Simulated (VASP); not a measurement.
## CdS: single point with r2SCAN

Crystal: CdS.

```xyz
16
Lattice="6.7738 0.0000 0.0000 0.0000 6.7738 0.0000 0.0000 0.0000 6.7738" Properties=species:S:1:pos:R:3 pbc="T T T"
Cd   -0.0284   -0.0260   -0.0843
Cd    0.0695   -0.0473    3.4114
Cd   -0.0467    3.4068    0.0364
Cd   -0.0067    3.3311    3.3730
Cd    3.3669    0.0383    0.0411
Cd    3.3479    0.0347    3.4022
Cd    3.3878    3.4030    0.1070
Cd    3.4417    3.4384    3.3212
S     1.7369    1.7120    1.5741
S     1.6539    1.6535    5.1233
S     1.8030    5.1302    1.7535
S     1.6453    4.8970    5.1132
S     5.1971    1.5554    1.6916
S     5.0889    1.7976    5.0505
S     5.0603    4.9798    1.5910
S     4.9644    5.2596    4.9862
```

```yaml
Program: VASP 6.6.1
Task: single point
Functional: r2SCAN
Potentials_or_basis: VASP PAW PBE potentials, release 64 (Cd, S)
Cutoff: 520 eV
k_mesh: 2 × 2 × 2
Occupations: fermi-dirac, width 0.052 eV
Spin: no spin polarisation
Dipole_correction: no
Further_INCAR_settings: LREAL = Auto; ALGO = Normal; EDIFF = 1e-06; NBANDS = 86
```

```json
{"Pressure": "0.9 GPa", "Largest force": "1.789 eV/Å", "Band gap on the k mesh": "0.08 eV (least direct gap 0.10 eV)"}
```

Forces in eV/Å, atoms in the order of the input:
```
Cd   0.009  0.149  0.011
Cd  -0.118  0.059 -0.037
Cd   0.042 -0.064 -0.136
Cd   0.055 -0.050  0.152
Cd   0.009 -0.011 -0.127
Cd   0.079  0.127  0.103
Cd  -0.025 -0.120 -0.334
Cd  -0.037 -0.121  0.273
S    0.665  1.211 -0.104
S   -0.201 -1.631 -0.707
S   -0.085  1.146  0.915
S   -0.755 -0.903  0.633
S    0.523 -1.220  0.432
S   -0.422  1.595  0.155
S    0.529 -1.348 -0.680
S   -0.270  1.179 -0.549
```

Stress tensor (GPa, compression positive):
```
 0.02  0.03 -0.06
 0.03  2.53  0.00
-0.06  0.00  0.03
```

Levels at points of the mesh, in eV from the valence-band top:
```csv
k point,band 68,band 69,band 70,band 71,band 72,band 73,band 74,band 75,band 76,band 77
"(0.00, 0.00, 0.00)",-0.18,-0.15,-0.07,-0.05,-0.02,0.08,0.13,0.44,0.45,2.27
"(0.50, 0.00, 0.00)",-0.71,-0.60,-0.29,-0.07,0.00,0.54,0.78,1.85,1.90,1.92
"(0.00, 0.50, 0.00)",-0.71,-0.58,-0.22,-0.17,-0.03,0.34,0.47,1.86,1.91,1.99
"(0.00, 0.00, 0.50)",-0.62,-0.42,-0.39,-0.12,-0.01,0.45,0.85,1.83,1.90,1.92
"(0.50, 0.50, 0.00)",-1.20,-0.58,-0.49,-0.43,-0.32,1.80,1.98,2.06,2.22,3.05
"(0.00, 0.50, 0.50)",-1.25,-0.54,-0.53,-0.42,-0.32,1.87,2.00,2.05,2.19,3.07
"(0.50, 0.00, 0.50)",-1.27,-0.49,-0.43,-0.35,-0.29,1.86,1.93,1.98,2.05,3.09
"(0.50, 0.50, 0.50)",-2.19,-2.17,-2.13,-2.05,-1.94,2.80,2.83,2.90,2.99,3.03
```

It took 11 min on 1 thread of AMD EPYC 9R14 (Zen 4), with other jobs on the host, peak memory 0.4 GiB.

Caveat: the k points lie up to 0.46 Å⁻¹ apart; the smearing spreads over this small gap; the structure was generated, so it needn't be the stable form of CdS; semilocal functionals underestimate gaps, and a narrow one can read as zero; the PAW data sets were made with another functional, which shifts forces and pressure a little. A k mesh can miss the band edges.
